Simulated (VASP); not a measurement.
## AgBr: single point with RPBE+D4

The system is AgBr.

```
Ag Br
1.0
     0.00000    2.86406    2.86406
     2.86406    0.00000    2.86406
     2.86406    2.86406    0.00000
Ag Br
1 1
Direct
  0.00000 0.00000 0.00000
  0.50000 0.50000 0.50000
```

* Program: VASP 6.6.1
* Task: single point
* Functional: RPBE
* Dispersion: D4
* Potentials or basis: VASP PAW PBE potentials, release 64 (Ag, Br)
* Cutoff: 500 eV
* k mesh: 8 × 8 × 8
* Occupations: fermi-dirac, width 0.05 eV
* Spin: no spin polarisation

```json
{
  "Pressure": "0.0 GPa",
  "Band gap on the k mesh": "0.84 eV (least direct gap 2.80 eV)",
  "Dispersion energy per atom": "-0.748 eV"
}
```

Levels at points of the mesh, in eV from the valence-band top:
```
           k point  band 7  band 8  band 9  band 10  band 11  band 12
(0.00, 0.00, 0.00)   -1.96   -1.96   -1.96     0.84     9.97     9.97
(0.50, 0.00, 0.00)   -2.15    0.00    0.00     3.88     6.73     6.85
(0.50, 0.50, 0.00)   -2.39   -2.39   -2.28     1.71     7.15     9.25
```

It took 20 s on 1 thread of Intel(R) Xeon(R) Platinum 8375C CPU @ 2.90GHz (Ice Lake), with other jobs on the host, peak memory 0.18 GiB.

Caveat: the PAW data sets were made with another functional, which shifts forces and pressure a little. A k mesh can miss the band edges.
